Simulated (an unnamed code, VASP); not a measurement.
## One calculation of C, two programs

The input INCAR:

```
SYSTEM = C
PREC     = Accurate       ! precision mode
ENCUT    = 520            ! plane-wave cutoff, eV
EDIFF    = 1E-6           ! SCF threshold, eV
ISMEAR   = -1             ! smearing method
SIGMA    = 0.1            ! smearing width, eV
LREAL    = .FALSE.        ! projectors in reciprocal space
LASPH    = .TRUE.         ! aspherical terms in the spheres
NELM     = 80             ! most SCF steps
ALGO     = Normal         ! electronic algorithm
ISIF     = 2              ! what is computed and relaxed
LWAVE    = .FALSE.        ! write WAVECAR
LCHARG   = .FALSE.        ! write CHGCAR
GGA      = CA             ! functional
NBANDS   = 13             ! bands
```

File KPOINTS:

```
Automatic mesh
0
G
  7 7 27
  0 0 0
```

POSCAR

```
C
1.0
    5.5390704375      0.0000000000      0.0000000000
   -2.7695352188      4.7969757122      0.0000000000
    0.0000000000      0.0000000000      1.2416919954
C
3
Direct
    0.0000000000      1.0000000000      0.0000000000
    0.3333333333      0.6666666667      0.5000000000
    0.6666666667      0.3333333333      0.5000000000
```

Input for the unnamed code:

```yaml
crystal:
  lattice:
    - [5.5390704375, 0.0, 0.0]
    - [-2.7695352188, 4.7969757122, 0.0]
    - [0.0, 0.0, 1.2416919954]
  atoms:
    - { symbol: C, position: [0.0, 1.0, 0.0] }
    - { symbol: C, position: [0.3333333333, 0.6666666667, 0.5] }
    - { symbol: C, position: [0.6666666667, 0.3333333333, 0.5] }
hamiltonian:
  xc: lda
  pseudopotentials:
    kind: paw
    paw:
      C: "pseudopotentials/C.paw"
basis:
  ecutwfc: 420
  fft_grid_basis: typed
kpoints:
  mp_grid: { grid: [7, 7, 27], shift: [0, 0, 0] }
magnetization:
  spin_polarized: false
scf:
  occupations: { method: fermi_dirac, width: 0.1 }
  lower_state_search: "off"
output:
  stress: true
  write_density: true
  write_potential: true
  elf: true
  volumetric_format: npy
```

Alike in both runs: task single point; functional LDA; k mesh 7 × 7 × 27; occupations fermi-dirac, width 0.1 eV; no spin polarisation.

|  | VASP | unnamed code |
| --- | --- | --- |
| version | VASP 6.6.1 | unnamed code |
| potentials or method | VASP PAW LDA potentials, release 64 (C), cutoff 520 eV | plane waves (420 eV) with PAW, scalar-relativistic |
| valence electrons in the cell | 12 | 12 |

VASP gave:

- pressure (GPa): 18.6
- traceless stress, the component that is largest in VASP (GPa): 33.98

Problem. Which values does the unnamed code return?

Solution. Pressure (GPa): 18.8; traceless stress, the component that is largest in VASP (GPa): 34.06.

LDA's correlation is that of Perdew and Zunger in VASP and of Perdew and Wang (1992) in the unnamed code.

Run times:

|  | unnamed code | VASP |
| --- | --- | --- |
| wall time | 1.9 s | not given |
| run on | 2 threads | 1 core |
| processor | Arm Neoverse V1 | Intel Xeon Platinum 8488C (Sapphire Rapids) |
| launch command | not recorded | `mpirun -np 1 vasp_std > vasp.out` |

Each time is that of a single run on a host shared with other jobs, which can slow it. A run may also have computed things that aren't shown. The unnamed code was a development build.
